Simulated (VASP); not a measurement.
# AlNi (Pm-3m) in VASP: elastic constants with LDA

Aim: the elastic constants of AlNi with LDA.

Program: VASP 6.6.1. These are calculated values, not measurements. Logs are shortened: lines on timing, memory, paths and dates and some standing lists are left out, and cuts for length are marked.

## 1. The cell of the first run

Symmetry: Pm-3m, No. 221, cubic system. The conventional cell has a = 2.822 Å, b = 2.822 Å, c = 2.822 Å, α = 90.00°, β = 90.00°, γ = 90.00°. Al (site symmetry m-3m) has 8 Ni at 2.44 Å and 6 Al at 2.82 Å within 3.2 Å. Within 3.2 Å of Ni (site symmetry m-3m) lie 8 Al at 2.44 Å and 6 Ni at 2.82 Å.

## 2. Elastic constants, LDA

INCAR

```
SYSTEM = AlNi
PREC = Accurate
ENCUT = 600
EDIFF = 1E-8
ISMEAR = -1
SIGMA = 0.05
LREAL = .False.
LASPH = .True.
NELM = 60
ALGO = Normal
ISIF = 3
LWAVE = .False.
LCHARG = .True.
IBRION = 6
NFREE = 2
POTIM = 0.015
NSW = 1
```

KPOINTS

```
Automatic mesh
0
Gamma
  16 16 16
  0 0 0
```

POSCAR

```
AlNi
1.0
    2.8224681507      0.0000000000      0.0000000000
    0.0000000000      2.8224681507      0.0000000000
    0.0000000000      0.0000000000      2.8224681507
Al Ni
1 1
Direct
    0.0000000000      0.0000000000      0.0000000000
    0.5000000000      0.5000000000      0.5000000000
```

Potentials or basis: VASP PAW LDA potentials, release 64 (Al, Ni).

On the command line:

```bash
$ cat potpaw_LDA.64/Al/POTCAR potpaw_LDA.64/Ni/POTCAR > POTCAR
$ mpirun -np 1 vasp_std > vasp.out
```

OUTCAR:

```text
SYSTEM = AlNi
   PREC = Accurate
   ENCUT = 600
   EDIFF = 1E-8
   ISMEAR = -1
   LREAL = .False.
   LASPH = .True.
   NELM = 60
   ISIF = 3
   IBRION = 6
   NFREE = 2
   POTIM = 0.015
   NSW = 1

 ion  position               nearest neighbor table
   1  0.000  0.000  0.000-   2 2.44   2 2.44   2 2.44   2 2.44   2 2.44   2 2.44   2 2.44   2 2.44

   2  0.500  0.500  0.500-   1 2.44   1 2.44   1 2.44   1 2.44   1 2.44   1 2.44   1 2.44   1 2.44

  LATTYP: Found a simple cubic cell.
 ALAT       =     2.8224681507

  Lattice vectors:

 A1 = (   2.8224681507,   0.0000000000,   0.0000000000)
 A2 = (   0.0000000000,   2.8224681507,   0.0000000000)
 A3 = (   0.0000000000,   0.0000000000,   2.8224681507)

Analysis of symmetry for initial positions (statically):
=====================================================================
 Subroutine PRICEL returns:
 Original cell was already a primitive cell.

 Routine SETGRP: Setting up the symmetry group for a
 simple cubic supercell.

 Subroutine GETGRP returns: Found 48 space group operations
 (whereof 48 operations were pure point group operations)
 out of a pool of 48 trial point group operations.

The static configuration has the point symmetry O_h .

Analysis of symmetry for dynamics (positions and initial velocities):
=====================================================================
 Subroutine PRICEL returns:
 Original cell was already a primitive cell.

 Routine SETGRP: Setting up the symmetry group for a
 simple cubic supercell.

 Subroutine GETGRP returns: Found 48 space group operations
 (whereof 48 operations were pure point group operations)
 out of a pool of 48 trial point group operations.

The dynamic configuration has the point symmetry O_h .

 Subroutine INISYM returns: Found 48 space group operations
 (whereof 48 operations are pure point group operations),
 and found     1 'primitive' translations

----------------------------------------------------------------------------------------

                                     Primitive cell

  volume of cell :      22.4847

  direct lattice vectors                    reciprocal lattice vectors
     2.822468151  0.000000000  0.000000000     0.354299835  0.000000000  0.000000000
     0.000000000  2.822468151  0.000000000     0.000000000  0.354299835  0.000000000
     0.000000000  0.000000000  2.822468151     0.000000000  0.000000000  0.354299835

  length of vectors
     2.822468151  2.822468151  2.822468151     0.354299835  0.354299835  0.354299835

  position of ions in fractional coordinates (direct lattice)
     0.000000000  0.000000000  0.000000000
     0.500000000  0.500000000  0.500000000

  ion indices of the primitive-cell ions
   primitive index   ion index
                 1           1
                 2           2

----------------------------------------------------------------------------------------

 KPOINTS: Automatic mesh

Automatic generation of k-mesh.
 Grid dimensions read from file:
 generate k-points for:   16   16   16

 Generating k-lattice:

  Cartesian coordinates                     Fractional coordinates (reciprocal lattice)
     0.022143740  0.000000000  0.000000000     0.062500000  0.000000000  0.000000000
     0.000000000  0.022143740  0.000000000     0.000000000  0.062500000  0.000000000
     0.000000000  0.000000000  0.022143740     0.000000000  0.000000000  0.062500000

[... 104 lines left out ...]

  energy without entropy =      -12.19212403  energy(sigma->0) =      -12.19512702

------------------------ aborting loop because EDIFF is reached ----------------------------------------

  FORCE on cell =-STRESS in cart. coord.  units (eV):
  Direction    XX          YY          ZZ          XY          YZ          ZX
  --------------------------------------------------------------------------------------
  -------------------------------------------------------------------------------------
  Total        0.3200495      0.3200495      0.3200495      0.0000000      0.0000000     -0.0000000
  in kB       22.8055503     22.8055503     22.8055503      0.0000000      0.0000000     -0.0000000
  external PRESSURE =      22.8055503 kB  Pullay stress =       0.0000000 kB
[... 89 lines left out ...]
  FREE ENERGIE OF THE ION-ELECTRON SYSTEM (eV)
  ---------------------------------------------------
  free  energy   TOTEN  =       -12.1888778301 eV

  energy  without entropy=      -12.1828222154  energy(sigma->0) =      -12.18585002

[... ionic steps 4 to 14 ...]

--------------------------------------- Ionic step       15  -------------------------------------------

 number of electron      12.9999990 magnetization

------------------------ aborting loop because EDIFF is reached ----------------------------------------
[... 67 lines left out ...]
--------------------------------------- Ionic step       17  -------------------------------------------

 number of electron      12.9999994 magnetization

 Free energy of the ion-electron system (eV)
  ---------------------------------------------------
  ext. energy  EPLUGINS =         0.00000000
  ---------------------------------------------------
  free energy    TOTEN  =       -12.19736867 eV

  energy without entropy =      -12.19136329  energy(sigma->0) =      -12.19436598

 E-fermi :  10.5918     XC(G=0): -12.6029

 val. band max:       10.5893673837   @ k =   0.4375   0.3125   0.5000
 cond. band min:      10.5972433066   @ k =   0.3125   0.1250   0.3750
 fundamental gap:      0.0078759229
 Fermi energy:        10.5918045586

 k-point     1 :       0.0000    0.0000    0.0000
  band No.  band energies     occupation
      1      -0.9522      2.00000
      2       7.0351      2.00000
      3       7.0353      2.00000
      4       8.8925      2.00000
      5       8.8927      2.00000
      6       8.8927      2.00000
      7      16.3215      0.00000
      8      16.3215      0.00000
      9      16.3216      0.00000
     10      19.0096      0.00000
[... 287 lines left out ...]
 k-point    24 :       0.5000    0.1250    0.0000
  band No.  band energies     occupation
      1       3.6450      2.00000
      2       3.7870      2.00000
      3       7.6160      2.00000
      4       8.0615      2.00000
      5       8.1543      2.00000
      6       8.8804      2.00000
      7       9.8819      2.00000
      8      17.7857      0.00000
      9      18.7614      0.00000
     10      21.3388      0.00000

 [... further k-points ...]
[... 5 lines left out ...]
  --------------------------------------------------------------------------------------
  -------------------------------------------------------------------------------------
  Total        0.3222032      0.3243600      0.3243600      0.0000000      0.0000000      0.0000000
  in kB       22.9590131     23.1127018     23.1127018      0.0000000      0.0000000      0.0000000
  external PRESSURE =      23.0614722 kB  Pullay stress =       0.0000000 kB
[... 17 lines left out ...]
  FREE ENERGIE OF THE ION-ELECTRON SYSTEM (eV)
  ---------------------------------------------------
  free  energy   TOTEN  =       -12.1973686749 eV

  energy  without entropy=      -12.1913632903  energy(sigma->0) =      -12.19436598

 INTERNAL STRAIN TENSORS FROM STRAINED CELLS
 ============================================

 INTERNAL STRAIN TENSOR FOR ION    1 for displacements in x,y,z  (eV/Angst):
          X           Y           Z          XY          YZ          ZX
  --------------------------------------------------------------------------------
  x     0.00000     0.00000     0.00000     0.00000     0.00000    -0.00000
  y     0.00000     0.00000     0.00000     0.00000     0.00000     0.00000
  z     0.00000     0.00000     0.00000     0.00000     0.00000     0.00000

 INTERNAL STRAIN TENSORS FROM DISPLACED ATOMS
 ============================================

 INTERNAL STRAIN TENSOR FOR ION    1 for displacements in x,y,z  (eV/Angst):
          X           Y           Z          XY          YZ          ZX
  --------------------------------------------------------------------------------
  x     0.00000     0.00000     0.00000     0.00000     0.00000     0.00000
  y     0.00000     0.00000     0.00000     0.00000     0.00000     0.00000
  z     0.00000     0.00000     0.00000     0.00000     0.00000     0.00000

 INTERNAL STRAIN TENSOR FOR ION    2 for displacements in x,y,z  (eV/Angst):
          X           Y           Z          XY          YZ          ZX
  --------------------------------------------------------------------------------
  x     0.00000     0.00000     0.00000     0.00000     0.00000     0.00000
  y     0.00000     0.00000     0.00000     0.00000     0.00000     0.00000
  z     0.00000     0.00000     0.00000     0.00000     0.00000     0.00000

 Eigenvectors and eigenvalues of the dynamical matrix
 ----------------------------------------------------

   1 f  =    9.469522 THz    59.498762 2PiTHz  315.869255 cm-1    39.162779 meV
             X         Y         Z           dx          dy          dz
      0.000000  0.000000  0.000000    -0.827830   -0.000000    0.000000
      1.411234  1.411234  1.411234     0.560980   -0.000000    0.000000
[... 21 lines left out ...]
   6 f/i=    0.002439 THz     0.015322 2PiTHz    0.081342 cm-1     0.010085 meV
             X         Y         Z           dx          dy          dz
      0.000000  0.000000  0.000000    -0.000000   -0.000000   -0.560980
      1.411234  1.411234  1.411234     0.000000    0.000000   -0.827830

--------------------------------------------------------------------------------------------------------

 ELASTIC MODULI CONTR FROM IONIC RELAXATION (kBar)
 Direction    XX          YY          ZZ          XY          YZ          ZX
 --------------------------------------------------------------------------------
 XX           0.0000      0.0000      0.0000      0.0000      0.0000      0.0000
 YY           0.0000      0.0000      0.0000      0.0000      0.0000      0.0000
 ZZ           0.0000      0.0000      0.0000      0.0000      0.0000      0.0000
 XY           0.0000      0.0000      0.0000      0.0000      0.0000      0.0000
 YZ           0.0000      0.0000      0.0000      0.0000      0.0000      0.0000
 ZX           0.0000      0.0000      0.0000      0.0000      0.0000      0.0000
 --------------------------------------------------------------------------------

 TOTAL ELASTIC MODULI (kBar)
 Direction    XX          YY          ZZ          XY          YZ          ZX
 --------------------------------------------------------------------------------
 XX        2626.6616   1577.8240   1577.8240     -0.0000      0.0000     -0.0000
 YY        1577.8240   2626.6616   1577.8240     -0.0000     -0.0000     -0.0000
 ZZ        1577.8240   1577.8240   2626.6616     -0.0000      0.0000      0.0000
 XY          -0.0000     -0.0000     -0.0000   1357.6765      0.0000      0.0000
 YZ           0.0000     -0.0000      0.0000      0.0000   1357.6765      0.0000
 ZX          -0.0000     -0.0000      0.0000      0.0000      0.0000   1357.6765
 --------------------------------------------------------------------------------
```

Wall time 7.9 min (1 thread of Intel Xeon 6975P-C (Granite Rapids), shared host); peak memory 0.68 GiB.

Results:

- Elastic constants C11, C12, C44: 265, 160, 136 GPa
- Voigt bulk modulus: 195 GPa
- Highest phonon frequency at Γ, LO-TO splitting left out: 316 cm⁻¹

Phonon frequencies in cm⁻¹ (negative: imaginary):
| q point | frequencies |
| --- | --- |
| (0.000, 0.000, 0.000) | 0 0 0 316 316 316 |

Elastic tensor in Voigt notation (GPa, in the Cartesian axes of the cell as first typed):
```
265 160 160   0   0   0
160 265 160   0   0   0
160 160 265   0   0   0
  0   0   0 136   0   0
  0   0   0   0 136   0
  0   0   0   0   0 136
```

Clamped-ion elastic tensor (GPa):
```
265 160 160   0   0   0
160 265 160   0   0   0
160 160 265   0   0   0
  0   0   0 136   0   0
  0   0   0   0 136   0
  0   0   0   0   0 136
```

Note on the elastic constants: the cell is under a pressure of 2.3 GPa, the mean of the first three numbers on the first "in kB" line of OUTCAR. VASP's IBRION = 6 tables leave the pressure out of the nine constants of the upper-left block (C11, C12, …, C33). This is a convention, and it matters only for a stressed cell: the moduli and the test of stability need the slopes of stress against strain, which include it. So 2.3 GPa was added to those nine, and the others, such as C44, are unchanged. That makes C11 265 GPa in place of 263, and the Voigt bulk modulus 195 GPa in place of 193. The table in the OUTCAR excerpt is as VASP printed it.

Caveat: the cell is under stress, which shifts elastic constants. Spin polarisation is off, so any magnetic state and its effect on volume and gap are missing.
